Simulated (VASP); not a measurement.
# Br (Cmce) in VASP: single point with PBEsol

Aim: the single point of Br with PBEsol.

All numbers are computed with VASP 6.6.1; they aren't measurements. Logs are shortened: lines on timing, memory, paths and dates and some standing lists are left out, and cuts for length are marked.

### 1 The cell of the first run

The structure is orthorhombic, space group Cmce (No. 64). Conventional cell: a = 6.486 Å, b = 4.639 Å, c = 8.606 Å, α = 90.00°, β = 90.00°, γ = 90.00°. Within 3.1 Å of Br (site symmetry m) lie 1 Br at 2.35 Å.

### 2 Single point, PBEsol

Contents of INCAR:

```
SYSTEM = Br
ALGO = Normal ; EDIFF = 1E-6
ENCUT = 520 ; GGA = PS
ISIF = 2 ; ISMEAR = -1
LASPH = .TRUE. ; LCHARG = .FALSE.
LREAL = .FALSE. ; LWAVE = .FALSE.
NBANDS = 22 ; NELM = 60
PREC = Accurate ; SIGMA = 0.1
```

Contents of KPOINTS:

```
k-points
0
G
  7 7 3
  0 0 0
```

Contents of POSCAR:

```
Br
1.0
    3.2430790000      2.3195990000      0.0000000000
    3.2430790000     -2.3195990000      0.0000000000
    0.0000000000      0.0000000000     -8.6059570000
Br
4
Direct
    0.1295020736      0.8704979264      0.8824171494
    0.3704979264      0.6295020736      0.3824171494
    0.8704979264      0.1295020736      0.1175828506
    0.6295020736      0.3704979264      0.6175828506
```

Potentials or basis: VASP PAW PBE potentials, release 64 (Br).

Started as:

```console
$ cat potpaw_PBE.64/Br/POTCAR > POTCAR
$ mpirun -np 1 vasp_std > vasp.out
```

OUTCAR:

```text
SYSTEM = Br
   EDIFF = 1E-6
   ENCUT = 520
   GGA = PS
   ISIF = 2
   ISMEAR = -1
   LASPH = .TRUE.
   LREAL = .FALSE.
   NELM = 60
   PREC = Accurate

 ion  position               nearest neighbor table
   1  0.130  0.870  0.882-   3 2.35
   2  0.370  0.630  0.382-   4 2.35
   3  0.870  0.130  0.118-   1 2.35
   4  0.630  0.370  0.618-   2 2.35

  LATTYP: Found a base centered orthorhombic cell.
 ALAT       =     4.6391980000
 B/A-ratio  =     1.3981205372
 C/A-ratio  =     1.8550527483

  Lattice vectors:

 A1 = (  -3.2430790000,   2.3195990000,   0.0000000000)
 A2 = (   3.2430790000,   2.3195990000,   0.0000000000)
 A3 = (   0.0000000000,   0.0000000000,  -8.6059570000)

Analysis of symmetry for initial positions (statically):
=====================================================================
 Subroutine PRICEL returns:
 Original cell was already a primitive cell.

 Routine SETGRP: Setting up the symmetry group for a
 base centered orthorhombic supercell.

 Subroutine GETGRP returns: Found  8 space group operations
 (whereof  4 operations were pure point group operations)
 out of a pool of  8 trial point group operations.

The static configuration has the point symmetry C_2h.
 The point group associated with its full space group is D_2h.

Analysis of symmetry for dynamics (positions and initial velocities):
=====================================================================
 Subroutine PRICEL returns:
 Original cell was already a primitive cell.

 Routine SETGRP: Setting up the symmetry group for a
 base centered orthorhombic supercell.

 Subroutine GETGRP returns: Found  8 space group operations
 (whereof  4 operations were pure point group operations)
 out of a pool of  8 trial point group operations.

The dynamic configuration has the point symmetry C_2h.
 The point group associated with its full space group is D_2h.

 Subroutine INISYM returns: Found  8 space group operations
 (whereof  4 operations are pure point group operations),
 and found     1 'primitive' translations

----------------------------------------------------------------------------------------

                                     Primitive cell

  volume of cell :     129.4791

  direct lattice vectors                    reciprocal lattice vectors
     3.243079000  2.319599000  0.000000000     0.154174474  0.215554499  0.000000000
     3.243079000 -2.319599000  0.000000000     0.154174474 -0.215554499  0.000000000
     0.000000000  0.000000000 -8.605957000     0.000000000  0.000000000 -0.116198582

  length of vectors
     3.987242270  3.987242270  8.605957000     0.265016057  0.265016057  0.116198582

  position of ions in fractional coordinates (direct lattice)
     0.129502074  0.870497926  0.882417149
     0.370497926  0.629502074  0.382417149
     0.870497926  0.129502074  0.117582851
     0.629502074  0.370497926  0.617582851

  ion indices of the primitive-cell ions
   primitive index   ion index
                 1           1
                 2           2
                 3           3
                 4           4

----------------------------------------------------------------------------------------

 KPOINTS: k-points

Automatic generation of k-mesh.
 Grid dimensions read from file:
 generate k-points for:    7    7    3

 Generating k-lattice:

  Cartesian coordinates                     Fractional coordinates (reciprocal lattice)
     0.022024925  0.030793500  0.000000000     0.142857143 -0.000000000  0.000000000
     0.022024925 -0.030793500  0.000000000    -0.000000000  0.142857143  0.000000000
     0.000000000  0.000000000 -0.038732861     0.000000000  0.000000000  0.333333333

  Length of vectors
     0.037859437  0.037859437  0.038732861

  Shift w.r.t. Gamma in fractional coordinates (k-lattice)
     0.000000000  0.000000000  0.000000000

 Subroutine IBZKPT returns following result:
 ===========================================

 Found     32 irreducible k-points:

 Following reciprocal coordinates:
            Coordinates               Weight
  0.000000  0.000000  0.000000      1.000000
  0.142857  0.000000  0.000000      4.000000
  0.285714 -0.000000  0.000000      4.000000
  0.428571 -0.000000  0.000000      4.000000
  0.142857  0.142857  0.000000      2.000000
  0.285714  0.142857  0.000000      4.000000
[... 16 lines left out ...]
  0.428571  0.142857  0.333333      8.000000
 -0.428571  0.142857  0.333333      8.000000
 [... further k-points ...]
   k-points           NKPTS =     32   k-points in BZ     NKDIM =     32   number of bands    NBANDS=     22
   number of dos      NEDOS =    301   number of ions     NIONS =      4
   total plane-waves  NPLWV =  57600
   dimension x,y,z NGX =    30 NGY =   30 NGZ =   64
   dimension x,y,z NGXF=    60 NGYF=   60 NGZF=  128
   ions per type =               4
   NGX,Y,Z   is equivalent  to a cutoff of  12.51, 12.51, 12.36 a.u.
   NGXF,Y,Z  is equivalent  to a cutoff of  25.02, 25.02, 24.73 a.u.
 SYSTEM =  Br
   PREC   = accura    normal or accurate (medium, high low for compatibility)
   ISTART =      0    job   : 0-new  1-cont  2-samecut
   ICHARG =      2    charge: 1-file 2-atom 10-const
   ISPIN  =      1    spin polarized calculation?
   LNONCOLLINEAR =      F non collinear calculations
   LSORBIT =      F    spin-orbit coupling
   LASPH  =      T    aspherical Exc in radial PAW
   ENCUT  =  520.0 eV  38.22 Ry    6.18 a.u.   7.41  7.41 16.00*2*pi/ulx,y,z
   NELM   =     60;   NELMIN=  2; NELMDL= -5     # of ELM steps
   EDIFF  = 0.1E-05   stopping-criterion for ELM
   LREAL  =      F    real-space projection
   EDIFFG = 0.1E-04   stopping-criterion for IOM
   NSW    =      0    number of steps for IOM
   IBRION =     -1    ionic relax: 0-MD 1-quasi-New 2-CG
   NFREE  =      0    steps in history (QN), initial steepest desc. (CG)
   ISIF   =      2    stress and relaxation
   ISYM   =      2    0-nonsym 1-usesym 2-fastsym
   POTIM  = 0.5000    time-step for ionic-motion
   TEBEG  =    0.0;   TEEND  =   0.0 temperature during run
   PSTRESS=    0.0 pullay stress
   NELECT =      28.0000    total number of electrons
   NUPDOWN=      -1.0000    fix difference up-down
   EMIN   =  10.00;   EMAX   =-10.00  energy-range for DOS
   EFERMI =   0.00;   METHOD = LEGACY
   ISMEAR =    -1;   SIGMA  =   0.10  broadening in eV -4-tet -1-fermi 0-gaus
   EFERMI_NEDOS =   21; number of points for ismear=-14 and -15
   IALGO  =     38    algorithm
   IMIX   =      4    mixing-type and parameters
     AMIX     =   0.40;   BMIX     =  1.00
     AMIX_MAG =   1.60;   BMIX_MAG =  1.00
  volume/ion in A,a.u.               =      32.37       218.44
  Fermi-wavevector in a.u.,A,eV,Ry     =   0.982640  1.856920 13.137524  0.965581
  Thomas-Fermi vector in A             =   2.113737
   LORBIT       =      0    0 simple, 1 ext, 2 COOP (PROOUT), +10 PAW based schemes
   GGA     = PS    functional components
   LHFCALC =     F    Hartree Fock is set to
   AEXX    =    0.0000 exact exchange contribution
   IVDW    =     0    specifies the selected vdW correction
   LEPSILON=     F    determine dielectric tensor
   LRPA    =     F    only Hartree local field effects (RPA)
 non-spin polarized calculation
  energy-cutoff  :      520.00
  volume of cell :      129.48
 maximum number of plane-waves:      3513
 NGX is ok and might be reduce to    30

 number of electron      27.9999997 magnetization

 Free energy of the ion-electron system (eV)
  ---------------------------------------------------
  ext. energy  EPLUGINS =         0.00000000
  ---------------------------------------------------
  free energy    TOTEN  =        -7.22444782 eV

  energy without entropy =       -7.22400280  energy(sigma->0) =       -7.22422531

 E-fermi :   0.7047     XC(G=0):  -8.3134

 val. band max:       -0.1070849203   @ k =   0.0000   0.0000   0.0000
 cond. band min:       1.4417879007   @ k =   0.0000   0.0000   0.0000
 fundamental gap:      1.5488728210
 Fermi energy:         0.7047026489

 k-point     1 :       0.0000    0.0000    0.0000
  band No.  band energies     occupation
      1     -15.8830      2.00000
      2     -15.4237      2.00000
      3     -13.4941      2.00000
      4     -12.6144      2.00000
      5      -5.0282      2.00000
      6      -3.8382      2.00000
[... 14 lines left out ...]
     21       8.7762      0.00000
     22       8.9292      0.00000

 k-point     2 :       0.1429    0.0000    0.0000
  band No.  band energies     occupation
      1     -15.8311      2.00000
      2     -15.4123      2.00000
      3     -13.4466      2.00000
      4     -12.6554      2.00000
      5      -5.0235      2.00000
      6      -3.9847      2.00000
[... 14 lines left out ...]
     21       8.7018      0.00000
     22       9.0522      0.00000

 k-point     3 :       0.2857   -0.0000    0.0000
  band No.  band energies     occupation
      1     -15.6977      2.00000
      2     -15.3995      2.00000
      3     -13.3175      2.00000
      4     -12.7728      2.00000
      5      -5.0252      2.00000
      6      -4.3748      2.00000
[... 14 lines left out ...]
     21       8.9183      0.00000
     22       9.5765      0.00000
[... 476 lines left out ...]
 k-point    23 :       0.4286    0.1429    0.3333
  band No.  band energies     occupation
      1     -15.5475      2.00000
      2     -15.4294      2.00000
      3     -13.1150      2.00000
      4     -12.9046      2.00000
      5      -4.8051      2.00000
      6      -4.5358      2.00000
[... 14 lines left out ...]
     21       8.7864      0.00000
     22       9.3659      0.00000

 k-point    24 :      -0.4286    0.1429    0.3333
  band No.  band energies     occupation
      1     -15.4743      2.00000
      2     -15.4533      2.00000
      3     -13.0488      2.00000
      4     -13.0141      2.00000
      5      -4.7498      2.00000
      6      -4.7041      2.00000
[... 14 lines left out ...]
     21       9.5780      0.00000
     22       9.6762      0.00000

 [... further k-points ...]

------------------------ aborting loop because EDIFF is reached ----------------------------------------

  FORCE on cell =-STRESS in cart. coord.  units (eV):
  Direction    XX          YY          ZZ          XY          YZ          ZX
  --------------------------------------------------------------------------------------
  -------------------------------------------------------------------------------------
  Total        0.3946216     -1.4620105     -1.3090410      0.0000000      0.0000000      0.0000000
  in kB        4.8830568    -18.0909537    -16.1981058      0.0000000      0.0000000      0.0000000
  external PRESSURE =      -9.8020009 kB  Pullay stress =       0.0000000 kB

 VOLUME and BASIS-vectors are now :
 -----------------------------------------------------------------------------
  energy-cutoff  :      520.00
  volume of cell :      129.48
      direct lattice vectors                 reciprocal lattice vectors
     3.243079000  2.319599000  0.000000000     0.154174474  0.215554499  0.000000000
     3.243079000 -2.319599000  0.000000000     0.154174474 -0.215554499  0.000000000
     0.000000000  0.000000000 -8.605957000     0.000000000  0.000000000 -0.116198582

 POSITION                                       TOTAL-FORCE (eV/Angst)
 -----------------------------------------------------------------------------------
      3.24308     -1.71881     -7.59404         0.000000      0.010762      0.016571
      3.24308     -0.60079     -3.29107         0.000000     -0.010762      0.016571
      3.24308      1.71881     -1.01191         0.000000     -0.010762     -0.016571
      3.24308      0.60079     -5.31489         0.000000      0.010762     -0.016571
 -----------------------------------------------------------------------------------
    total drift:                               -0.000000     -0.000000      0.000000

  FREE ENERGIE OF THE ION-ELECTRON SYSTEM (eV)
  ---------------------------------------------------
  free  energy   TOTEN  =        -7.2244478248 eV

  energy  without entropy=       -7.2240028033  energy(sigma->0) =       -7.22422531
```

Wall time 77 s (1 thread of Oxide Virtual Turin-like, shared host); peak memory 0.22 GiB.

What came out:

```yaml
Free_energy: -7.2244 eV
Pressure: -1.0 GPa
Largest_force: 0.020 eV/Å
Band_gap_on_the_k_mesh: 1.55 eV
```

Forces on the atoms (eV/Å):
```
Br   0.000  0.011  0.017
Br   0.000 -0.011  0.017
Br   0.000 -0.011 -0.017
Br   0.000  0.011 -0.017
```

Stress tensor (GPa, compression positive):
```
 0.49  0.00  0.00
 0.00 -1.81  0.00
 0.00  0.00 -1.62
```

Levels at points of the mesh, in eV from the valence-band top:
| k point | band 11 | band 12 | band 13 | band 14 | band 15 | band 16 | band 17 | band 18 |
| --- | --- | --- | --- | --- | --- | --- | --- | --- |
| (0.00, 0.00, 0.00) | -1.13 | -0.19 | -0.14 | 0.00 | 1.55 | 2.30 | 5.95 | 6.52 |

Caveat: this functional lacks dispersion, which holds the molecules together, so the pressure and a relaxed volume are unreliable; the PAW data sets were made with another functional, which shifts forces and pressure a little.
